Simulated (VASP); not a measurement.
# WSe2 in VASP: single point with PBEsol+D4

Aim: the single point of WSe2 with PBEsol+D4.

Everything below comes from runs of VASP 6.6.1. Logs are shortened: lines on timing, memory, paths and dates and some standing lists are left out, and cuts for length are marked.

**1. The cell of the first run**

The cell holds a sheet with vacuum, 3 atoms: a = 3.250 Å, b = 3.250 Å, c = 30.520 Å, α = 90.00°, β = 90.00°, γ = 120.00°.

**2. Single point, PBEsol+D4**

INCAR

```
SYSTEM = WSe2
  PREC = Accurate
  ENCUT = 400
  EDIFF = 1E-6
  ISMEAR = 0
  SIGMA = 0.03
  LREAL = .FALSE.
  LASPH = .TRUE.
  NELM = 120
  ALGO = Normal
  ISIF = 2
  LWAVE = .FALSE.
  LCHARG = .FALSE.
  LDIPOL = .TRUE.
  IDIPOL = 3
  DIPOL = 0.5 0.5 0.284
  GGA = PS
  IVDW = 13
  NBANDS = 20
  GGA_COMPAT = .FALSE.
  NELMDL = -8
```

KPOINTS

```
regular mesh
0
G
  12 12 1
  0 0 0
```

POSCAR

```
WSe2
1.0
    3.2499140033      0.0000000000      0.0000000000
   -1.6249570017      2.8145080870      0.0000000000
    0.0000000000      0.0000000000     30.5199999966
Se W
2 1
Direct
    0.6666666667      0.3333333333      0.2294236789
    0.6666666667      0.3333333333      0.3393836606
    0.3333333333      0.6666666667      0.2844036698
```

Potentials or basis: VASP PAW PBE potentials, release 64 (Se, W_sv).

The run is started by

```
cat potpaw_PBE.64/Se/POTCAR potpaw_PBE.64/W_sv/POTCAR > POTCAR
mpirun -np 1 vasp_std > vasp.out
```

OUTCAR:

```text
SYSTEM = WSe2
   PREC = Accurate
   ENCUT = 400
   EDIFF = 1E-6
   ISMEAR = 0
   LREAL = .FALSE.
   LASPH = .TRUE.
   NELM = 120
   ISIF = 2
   GGA = PS
   IVDW = 13
   NELMDL = -8

 ion  position               nearest neighbor table
   1  0.667  0.333  0.229-   3 2.52   3 2.52   3 2.52
   2  0.667  0.333  0.339-   3 2.52   3 2.52   3 2.52
   3  0.333  0.667  0.284-   2 2.52   2 2.52   2 2.52   1 2.52   1 2.52   1 2.52

  LATTYP: Found a hexagonal cell.
 ALAT       =     3.2499140033
 C/A-ratio  =     9.3910177210

  Lattice vectors:

 A1 = (   3.2499140033,   0.0000000000,   0.0000000000)
 A2 = (  -1.6249570017,   2.8145080870,   0.0000000000)
 A3 = (   0.0000000000,   0.0000000000,  30.5199999966)

Analysis of symmetry for initial positions (statically):
=====================================================================
 Subroutine PRICEL returns:
 Original cell was already a primitive cell.

 Routine SETGRP: Setting up the symmetry group for a
 hexagonal supercell.

 Subroutine GETGRP returns: Found 12 space group operations
 (whereof  6 operations were pure point group operations)
 out of a pool of 24 trial point group operations.

The static configuration has the point symmetry C_3v.
 The point group associated with its full space group is D_3h.

Analysis of symmetry for dynamics (positions and initial velocities):
=====================================================================
 Subroutine PRICEL returns:
 Original cell was already a primitive cell.

 Routine SETGRP: Setting up the symmetry group for a
 hexagonal supercell.

 Subroutine GETGRP returns: Found 12 space group operations
 (whereof  6 operations were pure point group operations)
 out of a pool of 24 trial point group operations.

The dynamic configuration has the point symmetry C_3v.
 The point group associated with its full space group is D_3h.

 Subroutine INISYM returns: Found 12 space group operations
 (whereof  6 operations are pure point group operations),
 and found     1 'primitive' translations

----------------------------------------------------------------------------------------

                                     Primitive cell

  volume of cell :     279.1637

  direct lattice vectors                    reciprocal lattice vectors
     3.249914003  0.000000000  0.000000000     0.307700450  0.177650937  0.000000000
    -1.624957002  2.814508087  0.000000000     0.000000000  0.355301875  0.000000000
     0.000000000  0.000000000 30.519999997     0.000000000  0.000000000  0.032765400

  length of vectors
     3.249914003  3.249914003 30.519999997     0.355301875  0.355301875  0.032765400

  position of ions in fractional coordinates (direct lattice)
     0.666666667  0.333333333  0.229423679
     0.666666667  0.333333333  0.339383661
     0.333333333  0.666666667  0.284403670

  ion indices of the primitive-cell ions
   primitive index   ion index
                 1           1
                 2           2
                 3           3

----------------------------------------------------------------------------------------

 KPOINTS: regular mesh

Automatic generation of k-mesh.
 Grid dimensions read from file:
 generate k-points for:   12   12    1

 Generating k-lattice:

  Cartesian coordinates                     Fractional coordinates (reciprocal lattice)
     0.025641704  0.014804245  0.000000000     0.083333333 -0.000000000  0.000000000
     0.000000000  0.029608490  0.000000000     0.000000000  0.083333333  0.000000000
     0.000000000  0.000000000  0.032765400     0.000000000  0.000000000  1.000000000

  Length of vectors
     0.029608490  0.029608490  0.032765400

  Shift w.r.t. Gamma in fractional coordinates (k-lattice)
     0.000000000  0.000000000  0.000000000

 Subroutine IBZKPT returns following result:
 ===========================================

 Found     19 irreducible k-points:

 Following reciprocal coordinates:
            Coordinates               Weight
  0.000000  0.000000  0.000000      1.000000
  0.083333  0.000000  0.000000      6.000000
  0.166667  0.000000  0.000000      6.000000
  0.250000  0.000000  0.000000      6.000000
  0.333333  0.000000  0.000000      6.000000
  0.416667  0.000000  0.000000      6.000000
[... 11 lines left out ...]
  0.333333  0.250000  0.000000     12.000000
  0.333333  0.333333  0.000000      2.000000
   k-points           NKPTS =     19   k-points in BZ     NKDIM =     19   number of bands    NBANDS=     20
   number of dos      NEDOS =    301   number of ions     NIONS =      3
   total plane-waves  NPLWV = 115200
   dimension x,y,z NGX =    24 NGY =   24 NGZ =  200
   dimension x,y,z NGXF=    48 NGYF=   48 NGZF=  400
   ions per type =               2   1
   NGX,Y,Z   is equivalent  to a cutoff of  12.28, 12.28, 10.89 a.u.
   NGXF,Y,Z  is equivalent  to a cutoff of  24.55, 24.55, 21.79 a.u.
 SYSTEM =  WSe2
   PREC   = accura    normal or accurate (medium, high low for compatibility)
   ISTART =      0    job   : 0-new  1-cont  2-samecut
   ICHARG =      2    charge: 1-file 2-atom 10-const
   ISPIN  =      1    spin polarized calculation?
   LNONCOLLINEAR =      F non collinear calculations
   LSORBIT =      F    spin-orbit coupling
   LASPH  =      T    aspherical Exc in radial PAW
   ENCUT  =  400.0 eV  29.40 Ry    5.42 a.u.   5.30  5.30 49.77*2*pi/ulx,y,z
   NELM   =    120;   NELMIN=  2; NELMDL= -8     # of ELM steps
   EDIFF  = 0.1E-05   stopping-criterion for ELM
   LREAL  =      F    real-space projection
   EDIFFG = 0.1E-04   stopping-criterion for IOM
   NSW    =      0    number of steps for IOM
   IBRION =     -1    ionic relax: 0-MD 1-quasi-New 2-CG
   NFREE  =      0    steps in history (QN), initial steepest desc. (CG)
   ISIF   =      2    stress and relaxation
   ISYM   =      2    0-nonsym 1-usesym 2-fastsym
   POTIM  = 0.5000    time-step for ionic-motion
   TEBEG  =    0.0;   TEEND  =   0.0 temperature during run
   PSTRESS=    0.0 pullay stress
   NELECT =      26.0000    total number of electrons
   NUPDOWN=      -1.0000    fix difference up-down
   EMIN   =  10.00;   EMAX   =-10.00  energy-range for DOS
   EFERMI =   0.00;   METHOD = LEGACY
   ISMEAR =     0;   SIGMA  =   0.03  broadening in eV -4-tet -1-fermi 0-gaus
   EFERMI_NEDOS =   21; number of points for ismear=-14 and -15
   IALGO  =     38    algorithm
   IMIX   =      4    mixing-type and parameters
     AMIX     =   0.40;   BMIX     =  1.00
     AMIX_MAG =   1.60;   BMIX_MAG =  1.00
  volume/ion in A,a.u.               =      93.05       627.96
  Fermi-wavevector in a.u.,A,eV,Ry     =   0.742072  1.402314  7.492341  0.550672
  Thomas-Fermi vector in A             =   1.836864
   LORBIT       =      0    0 simple, 1 ext, 2 COOP (PROOUT), +10 PAW based schemes
   GGA     = PS    functional components
   LHFCALC =     F    Hartree Fock is set to
   AEXX    =    0.0000 exact exchange contribution
   IVDW    =    13    specifies the selected vdW correction
   LEPSILON=     F    determine dielectric tensor
   LRPA    =     F    only Hartree local field effects (RPA)
 non-spin polarized calculation
 Gauss-broadening in eV      SIGMA  =   0.03
  energy-cutoff  :      400.00
  volume of cell :      279.16
 maximum number of plane-waves:      5105
 NGX is ok and might be reduce to    24

 dipolmoment           0.000000      0.000000     -0.000017 electrons x Angstroem

 number of electron      26.0000002 magnetization

 dipolmoment           0.000000      0.000000      0.000004 electrons x Angstroem

 Free energy of the ion-electron system (eV)
  ---------------------------------------------------
  ext. energy  EPLUGINS =         0.00000000
  ---------------------------------------------------
  free energy    TOTEN  =       -23.22936504 eV

  energy without entropy =      -23.22936504  energy(sigma->0) =      -23.22936504

 E-fermi :  -2.5358     XC(G=0):  -2.6842

 val. band max:       -2.7365545236   @ k =   0.3333   0.3333   0.0000
 cond. band min:      -1.0737954859   @ k =   0.1667   0.1667   0.0000
 fundamental gap:      1.6627590377
 Fermi energy:        -2.5357526645

 k-point     1 :       0.0000    0.0000    0.0000
  band No.  band energies     occupation
      1     -76.6562      2.00000
      2     -40.9375      2.00000
      3     -40.7656      2.00000
      4     -40.7656      2.00000
      5     -17.7063      2.00000
      6     -16.4053      2.00000
[... 12 lines left out ...]
     19       2.0684      0.00000
     20       2.4058      0.00000

 k-point     2 :       0.0833    0.0000    0.0000
  band No.  band energies     occupation
      1     -76.6553      2.00000
      2     -40.9340      2.00000
      3     -40.7839      2.00000
      4     -40.7698      2.00000
      5     -17.5952      2.00000
      6     -16.3490      2.00000
[... 12 lines left out ...]
     19       2.2103      0.00000
     20       2.5662      0.00000

 k-point     3 :       0.1667    0.0000    0.0000
  band No.  band energies     occupation
      1     -76.6530      2.00000
      2     -40.9244      2.00000
      3     -40.8335      2.00000
      4     -40.7815      2.00000
      5     -17.2760      2.00000
      6     -16.1876      2.00000
[... 12 lines left out ...]
     19       2.6126      0.00000
     20       2.9734      0.00000

 k-point     4 :       0.2500    0.0000    0.0000
  band No.  band energies     occupation
      1     -76.6499      2.00000
      2     -40.9113      2.00000
      3     -40.9005      2.00000
      4     -40.7973      2.00000
      5     -16.7939      2.00000
      6     -15.9461      2.00000
[... 314 lines left out ...]
 k-point    18 :       0.3333    0.2500    0.0000
  band No.  band energies     occupation
      1     -76.6425      2.00000
      2     -40.9864      2.00000
      3     -40.9060      2.00000
      4     -40.8801      2.00000
      5     -15.3212      2.00000
      6     -15.2166      2.00000
[... 12 lines left out ...]
     19       4.4711      0.00000
     20       5.7471      0.00000

 k-point    19 :       0.3333    0.3333    0.0000
  band No.  band energies     occupation
      1     -76.6421      2.00000
      2     -40.9654      2.00000
      3     -40.9382      2.00000
      4     -40.8784      2.00000
      5     -15.2230      2.00000
      6     -15.1637      2.00000
[... 12 lines left out ...]
     19       3.8583      0.00000
     20       5.9830      0.00000

------------------------ aborting loop because EDIFF is reached ----------------------------------------

 vacuum level on the upper side and lower side of the slab       (xc-potential included)        -0.008        -0.009

  DFT-D4 for vdW energy calculation

  Edisp (eV):   -0.58293

  FORCE on cell =-STRESS in cart. coord.  units (eV):
  Direction    XX          YY          ZZ          XY          YZ          ZX
  --------------------------------------------------------------------------------------
  -------------------------------------------------------------------------------------
  Total       0.13003     0.13003     0.18890    -0.00000     0.00000     0.00000
  in kB       0.74626     0.74626     1.08414    -0.00000     0.00000     0.00000
  external pressure =        0.86 kB  Pullay stress =        0.00 kB

 VOLUME and BASIS-vectors are now :
 -----------------------------------------------------------------------------
  energy-cutoff  :      400.00
  volume of cell :      279.16
      direct lattice vectors                 reciprocal lattice vectors
     3.249914003  0.000000000  0.000000000     0.307700450  0.177650937  0.000000000
    -1.624957002  2.814508087  0.000000000     0.000000000  0.355301875  0.000000000
     0.000000000  0.000000000 30.519999997     0.000000000  0.000000000  0.032765400

 POSITION                                       TOTAL-FORCE (eV/Angst)
 -----------------------------------------------------------------------------------
      1.62496      0.93817      7.00201         0.000000      0.000000     -0.061852
      1.62496      0.93817     10.35799         0.000000      0.000000      0.061852
     -0.00000      1.87634      8.68000        -0.000000     -0.000000      0.000000
 -----------------------------------------------------------------------------------
    total drift:                                0.000000     -0.000000      0.000193

  FREE ENERGIE OF THE ION-ELECTRON SYSTEM (eV)
  ---------------------------------------------------
  free  energy   TOTEN  =       -23.8122994686 eV

  energy  without entropy=      -23.8122994686  energy(sigma->0) =      -23.81229947

 vacuum level on the upper side and lower side of the slab         2.372         2.372
```

Wall time 2.5 min (1 thread of Intel Xeon 8481C, shared host); peak memory 0.36 GiB.

Results:

- Free energy: -23.8123 eV
- Largest force: 0.062 eV/Å
- Band gap on the k mesh: 1.66 eV (least direct gap 1.77 eV)
- Dispersion energy per atom: -0.194 eV

Forces on the atoms (eV/Å):
```
Se   0.000  0.000 -0.062
Se   0.000  0.000  0.062
W    0.000  0.000  0.000
```

Caveat: the PAW data sets were made with another functional, which shifts forces and pressure a little; spin-orbit coupling is left out, which moves the levels of the heavy elements.
